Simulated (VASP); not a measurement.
# GeSb4Te4 (P-3m1) in VASP: single point with PBEsol

Aim: the single point of GeSb4Te4 with PBEsol.

Everything below comes from runs of VASP 6.6.1. Logs are shortened: lines on timing, memory, paths and dates and some standing lists are left out, and cuts for length are marked.

## 1. The cell of the first run

Symmetry: P-3m1, No. 164, trigonal system. The conventional cell has a = 4.608 Å, b = 4.608 Å, c = 15.646 Å, α = 90.00°, β = 90.00°, γ = 120.00°. Within 4.0 Å of Ge (site symmetry -3m) lie 6 Te at 3.06 Å. Within 4.0 Å of Sb (site symmetry 3m) lie 3 Sb at 3.02 Å and 3 Te at 3.45 Å. Within 4.3 Å of Sb (site symmetry 3m) lie 6 Te at 3.09 to 3.22 Å and 3 Ge at 4.26 Å. Within 4.1 Å of Te (site symmetry 3m) lie 3 Ge at 3.06 Å and 3 Sb at 3.22 Å and 3 Te at 4.03 Å. Te (site symmetry 3m) has 6 Sb at 3.09 to 3.45 Å within 4.1 Å.

## 2. Single point, PBEsol (strain +0.080 along x and y, -0.080 along z)

The input, INCAR:

```
ALGO = Normal
EDIFF = 1E-6
ENCUT = 520
GGA = PS
ISIF = 2
ISMEAR = 0
LASPH = T
LCHARG = F
LREAL = F
LWAVE = F
NBANDS = 39
NELM = 100
PREC = Accurate
SIGMA = 0.15
```

The input, KPOINTS:

```
k-points
0
Gamma
  12 12 4
```

The input, POSCAR:

```
GeSb4Te4
1.0
    4.6079388383      0.0000000000      0.0000000000
   -2.3039694191      3.9905920931      0.0000000000
    0.0000000000      0.0000000000     15.6461701214
Ge Sb Te
1 4 4
Direct
    0.0000000000      0.0000000000      0.0000000000
    0.3333333333      0.6666666667      0.5458633036
    0.6666666667      0.3333333333      0.4541366964
    0.6666666667      0.3333333333      0.7873570402
    0.3333333333      0.6666666667      0.2126429598
    0.3333333333      0.6666666667      0.9032211307
    0.6666666667      0.3333333333      0.0967788693
    0.0000000000      0.0000000000      0.6867444281
    0.0000000000      0.0000000000      0.3132555719
```

Potentials or basis: VASP PAW PBE potentials, release 64 (Ge_d, Sb, Te).

Started as:

```bash
> cat potpaw_PBE.64/Ge_d/POTCAR potpaw_PBE.64/Sb/POTCAR potpaw_PBE.64/Te/POTCAR > POTCAR
> mpirun -np 1 vasp_std > vasp.out
```

OUTCAR:

```text
EDIFF = 1E-6
   ENCUT = 520
   GGA = PS
   ISIF = 2
   ISMEAR = 0
   LASPH = T
   LREAL = F
   NELM = 100
   PREC = Accurate

 ion  position               nearest neighbor table
   1  0.000  0.000  0.000-   6 3.06   7 3.06   7 3.06   6 3.06   7 3.06   6 3.06
   2  0.333  0.667  0.546-   3 3.02   3 3.02   3 3.02   8 3.45   8 3.45   8 3.45
   3  0.667  0.333  0.454-   2 3.02   2 3.02   2 3.02   9 3.45   9 3.45   9 3.45
   4  0.667  0.333  0.787-   8 3.09   8 3.09   8 3.09   6 3.22   6 3.22   6 3.22
   5  0.333  0.667  0.213-   9 3.09   9 3.09   9 3.09   7 3.22   7 3.22   7 3.22
   6  0.333  0.667  0.903-   1 3.06   1 3.06   1 3.06   4 3.22   4 3.22   4 3.22
   7  0.667  0.333  0.097-   1 3.06   1 3.06   1 3.06   5 3.22   5 3.22   5 3.22
   8  0.000  0.000  0.687-   4 3.09   4 3.09   4 3.09   2 3.45   2 3.45   2 3.45
   9  0.000  0.000  0.313-   5 3.09   5 3.09   5 3.09   3 3.45   3 3.45   3 3.45

  LATTYP: Found a hexagonal cell.
 ALAT       =     4.6079388383
 C/A-ratio  =     3.3954812923

  Lattice vectors:

 A1 = (   4.6079388383,   0.0000000000,   0.0000000000)
 A2 = (  -2.3039694191,   3.9905920931,   0.0000000000)
 A3 = (   0.0000000000,   0.0000000000,  15.6461701214)

Analysis of symmetry for initial positions (statically):
=====================================================================
 Subroutine PRICEL returns:
 Original cell was already a primitive cell.

 Routine SETGRP: Setting up the symmetry group for a
 hexagonal supercell.

 Subroutine GETGRP returns: Found 12 space group operations
 (whereof 12 operations were pure point group operations)
 out of a pool of 24 trial point group operations.

The static configuration has the point symmetry D_3d.

Analysis of symmetry for dynamics (positions and initial velocities):
=====================================================================
 Subroutine PRICEL returns:
 Original cell was already a primitive cell.

 Routine SETGRP: Setting up the symmetry group for a
 hexagonal supercell.

 Subroutine GETGRP returns: Found 12 space group operations
 (whereof 12 operations were pure point group operations)
 out of a pool of 24 trial point group operations.

The dynamic configuration has the point symmetry D_3d.

 Subroutine INISYM returns: Found 12 space group operations
 (whereof 12 operations are pure point group operations),
 and found     1 'primitive' translations

----------------------------------------------------------------------------------------

                                     Primitive cell

  volume of cell :     287.7081

  direct lattice vectors                    reciprocal lattice vectors
     4.607938838  0.000000000  0.000000000     0.217016769  0.125294690  0.000000000
    -2.303969419  3.990592093  0.000000000     0.000000000  0.250589380  0.000000000
     0.000000000  0.000000000 15.646170121     0.000000000  0.000000000  0.063913405

  length of vectors
     4.607938838  4.607938838 15.646170121     0.250589380  0.250589380  0.063913405

  position of ions in fractional coordinates (direct lattice)
     0.000000000  0.000000000  0.000000000
     0.333333333  0.666666667  0.545863304
     0.666666667  0.333333333  0.454136696
     0.666666667  0.333333333  0.787357040
     0.333333333  0.666666667  0.212642960
     0.333333333  0.666666667  0.903221131
     0.666666667  0.333333333  0.096778869
     0.000000000  0.000000000  0.686744428
     0.000000000  0.000000000  0.313255572

  ion indices of the primitive-cell ions
   primitive index   ion index
                 1           1
                 2           2
                 3           3
                 4           4
                 5           5
                 6           6
                 7           7
                 8           8
                 9           9

----------------------------------------------------------------------------------------

 KPOINTS: k-points

Automatic generation of k-mesh.
 Grid dimensions read from file:
 generate k-points for:   12   12    4

 Generating k-lattice:

  Cartesian coordinates                     Fractional coordinates (reciprocal lattice)
     0.018084731  0.010441224  0.000000000     0.083333333  0.000000000  0.000000000
     0.000000000  0.020882448  0.000000000     0.000000000  0.083333333  0.000000000
     0.000000000  0.000000000  0.015978351     0.000000000  0.000000000  0.250000000

  Length of vectors
     0.020882448  0.020882448  0.015978351

  Shift w.r.t. Gamma in fractional coordinates (k-lattice)
     0.000000000  0.000000000  0.000000000

 Subroutine IBZKPT returns following result:
 ===========================================

 Found     69 irreducible k-points:

 Following reciprocal coordinates:
            Coordinates               Weight
  0.000000  0.000000  0.000000      1.000000
  0.083333  0.000000  0.000000      6.000000
  0.166667 -0.000000  0.000000      6.000000
  0.250000 -0.000000  0.000000      6.000000
  0.333333  0.000000  0.000000      6.000000
  0.416667  0.000000  0.000000      6.000000
[... 16 lines left out ...]
  0.166667 -0.000000  0.250000      6.000000
  0.000000  0.166667  0.250000      6.000000
 [... further k-points ...]
   k-points           NKPTS =     69   k-points in BZ     NKDIM =     69   number of bands    NBANDS=     39
   number of dos      NEDOS =    301   number of ions     NIONS =      9
   total plane-waves  NPLWV = 155520
   dimension x,y,z NGX =    36 NGY =   36 NGZ =  120
   dimension x,y,z NGXF=    72 NGYF=   72 NGZF=  240
   ions per type =               1   4   4
   NGX,Y,Z   is equivalent  to a cutoff of  12.99, 12.99, 12.75 a.u.
   NGXF,Y,Z  is equivalent  to a cutoff of  25.98, 25.98, 25.50 a.u.
 SYSTEM =  unknown system
   PREC   = accura    normal or accurate (medium, high low for compatibility)
   ISTART =      0    job   : 0-new  1-cont  2-samecut
   ICHARG =      2    charge: 1-file 2-atom 10-const
   ISPIN  =      1    spin polarized calculation?
   LNONCOLLINEAR =      F non collinear calculations
   LSORBIT =      F    spin-orbit coupling
   LASPH  =      T    aspherical Exc in radial PAW
   ENCUT  =  520.0 eV  38.22 Ry    6.18 a.u.   8.57  8.57 29.09*2*pi/ulx,y,z
   NELM   =    100;   NELMIN=  2; NELMDL= -5     # of ELM steps
   EDIFF  = 0.1E-05   stopping-criterion for ELM
   LREAL  =      F    real-space projection
   EDIFFG = 0.1E-04   stopping-criterion for IOM
   NSW    =      0    number of steps for IOM
   IBRION =     -1    ionic relax: 0-MD 1-quasi-New 2-CG
   NFREE  =      0    steps in history (QN), initial steepest desc. (CG)
   ISIF   =      2    stress and relaxation
   ISYM   =      2    0-nonsym 1-usesym 2-fastsym
   POTIM  = 0.5000    time-step for ionic-motion
   TEBEG  =    0.0;   TEEND  =   0.0 temperature during run
   PSTRESS=    0.0 pullay stress
   NELECT =      58.0000    total number of electrons
   NUPDOWN=      -1.0000    fix difference up-down
   EMIN   =  10.00;   EMAX   =-10.00  energy-range for DOS
   EFERMI =   0.00;   METHOD = LEGACY
   ISMEAR =     0;   SIGMA  =   0.15  broadening in eV -4-tet -1-fermi 0-gaus
   EFERMI_NEDOS =   21; number of points for ismear=-14 and -15
   IALGO  =     38    algorithm
   IMIX   =      4    mixing-type and parameters
     AMIX     =   0.40;   BMIX     =  1.00
     AMIX_MAG =   1.60;   BMIX_MAG =  1.00
  volume/ion in A,a.u.               =      31.97       215.73
  Fermi-wavevector in a.u.,A,eV,Ry     =   0.959917  1.813979 12.536949  0.921440
  Thomas-Fermi vector in A             =   2.089155
   LORBIT       =      0    0 simple, 1 ext, 2 COOP (PROOUT), +10 PAW based schemes
   GGA     = PS    functional components
   LHFCALC =     F    Hartree Fock is set to
   AEXX    =    0.0000 exact exchange contribution
   IVDW    =     0    specifies the selected vdW correction
   LEPSILON=     F    determine dielectric tensor
   LRPA    =     F    only Hartree local field effects (RPA)
 non-spin polarized calculation
 Gauss-broadening in eV      SIGMA  =   0.15
  energy-cutoff  :      520.00
  volume of cell :      287.71
 maximum number of plane-waves:      7810
 NGX is ok and might be reduce to    36

 number of electron      58.0000000 magnetization

 Free energy of the ion-electron system (eV)
  ---------------------------------------------------
  ext. energy  EPLUGINS =         0.00000000
  ---------------------------------------------------
  free energy    TOTEN  =       -37.35020437 eV

  energy without entropy =      -37.31376579  energy(sigma->0) =      -37.33198508

 E-fermi :   5.7908     XC(G=0):  -9.4195

 val. band max:        5.7889005755   @ k =   0.0000   0.0000   0.5000
 cond. band min:       5.7955588062   @ k =   0.1667   0.0833   0.5000
 fundamental gap:      0.0066582307
 Fermi energy:         5.7908227803

 k-point     1 :       0.0000    0.0000    0.0000
  band No.  band energies     occupation
      1     -18.9979      2.00000
      2     -18.9979      2.00000
      3     -18.9961      2.00000
      4     -18.9924      2.00000
      5     -18.9924      2.00000
      6      -6.9272      2.00000
[... 31 lines left out ...]
     38       7.2819      0.00000
     39       7.8663      0.00000

 k-point     2 :       0.0833    0.0000    0.0000
  band No.  band energies     occupation
      1     -18.9980      2.00000
      2     -18.9979      2.00000
      3     -18.9960      2.00000
      4     -18.9925      2.00000
      5     -18.9924      2.00000
      6      -6.8744      2.00000
[... 31 lines left out ...]
     38       7.7543      0.00000
     39       8.0688      0.00000

 k-point     3 :       0.1667   -0.0000    0.0000
  band No.  band energies     occupation
      1     -18.9982      2.00000
      2     -18.9979      2.00000
      3     -18.9959      2.00000
      4     -18.9925      2.00000
      5     -18.9922      2.00000
      6      -6.7179      2.00000
[... 832 lines left out ...]
 k-point    23 :       0.1667   -0.0000    0.2500
  band No.  band energies     occupation
      1     -18.9982      2.00000
      2     -18.9979      2.00000
      3     -18.9959      2.00000
      4     -18.9925      2.00000
      5     -18.9922      2.00000
      6      -6.7054      2.00000
[... 31 lines left out ...]
     38       8.2415      0.00000
     39       8.4540      0.00000

 k-point    24 :       0.0000    0.1667    0.2500
  band No.  band energies     occupation
      1     -18.9982      2.00000
      2     -18.9979      2.00000
      3     -18.9959      2.00000
      4     -18.9925      2.00000
      5     -18.9922      2.00000
      6      -6.7050      2.00000
[... 31 lines left out ...]
     38       8.1502      0.00000
     39       8.2476      0.00000

 [... further k-points ...]
[... 5 lines left out ...]
  --------------------------------------------------------------------------------------
  -------------------------------------------------------------------------------------
  Total       -9.0735541     -9.0735541     -1.7597742     -0.0000000     -0.0000000      0.0000000
  in kB      -50.5284439    -50.5284439     -9.7997602     -0.0000000     -0.0000000      0.0000000
  external PRESSURE =     -36.9522160 kB  Pullay stress =       0.0000000 kB

 VOLUME and BASIS-vectors are now :
 -----------------------------------------------------------------------------
  energy-cutoff  :      520.00
  volume of cell :      287.71
      direct lattice vectors                 reciprocal lattice vectors
     4.607938838  0.000000000  0.000000000     0.217016769  0.125294690  0.000000000
    -2.303969419  3.990592093  0.000000000     0.000000000  0.250589380  0.000000000
     0.000000000  0.000000000 15.646170121     0.000000000  0.000000000  0.063913405

 POSITION                                       TOTAL-FORCE (eV/Angst)
 -----------------------------------------------------------------------------------
      0.00000      0.00000      0.00000        -0.000000      0.000000      0.000000
     -0.00000      2.66039      8.54067        -0.000000      0.000000      0.004237
      2.30397      1.33020      7.10550         0.000000     -0.000000     -0.004237
      2.30397      1.33020     12.31912         0.000000      0.000000     -0.096433
     -0.00000      2.66039      3.32705         0.000000      0.000000      0.096433
     -0.00000      2.66039     14.13195        -0.000000      0.000000     -0.007236
      2.30397      1.33020      1.51422         0.000000     -0.000000      0.007236
      0.00000      0.00000     10.74492         0.000000     -0.000000      0.054392
      0.00000      0.00000      4.90125        -0.000000      0.000000     -0.054392
 -----------------------------------------------------------------------------------
    total drift:                                0.000000      0.000000      0.000000

  FREE ENERGIE OF THE ION-ELECTRON SYSTEM (eV)
  ---------------------------------------------------
  free  energy   TOTEN  =       -37.3502043661 eV

  energy  without entropy=      -37.3137657929  energy(sigma->0) =      -37.33198508
```

Run time: 17 min. Hardware: 1 thread of Intel Xeon 8259CL, shared host; peak memory 0.88 GiB.

What came out:

* Free energy: -37.3502 eV
* Pressure: -3.7 GPa
* Largest force: 0.096 eV/Å
* Band gap on the k mesh: zero (bands 29 and 30 overlap by 0.35 eV)

Forces on the atoms (eV/Å):
```
Ge   0.000  0.000  0.000
Sb   0.000  0.000  0.004
Sb   0.000  0.000 -0.004
Sb   0.000  0.000 -0.096
Sb   0.000  0.000  0.096
Te   0.000  0.000 -0.007
Te   0.000  0.000  0.007
Te   0.000  0.000  0.054
Te   0.000  0.000 -0.054
```

Caveat: the cell differs from its parent crystal (strain +0.080 along x and y, -0.080 along z); the cell stands under tension; the PAW data sets were made with another functional, which shifts forces and pressure a little; spin-orbit coupling is left out, which moves the levels of the heavy elements.
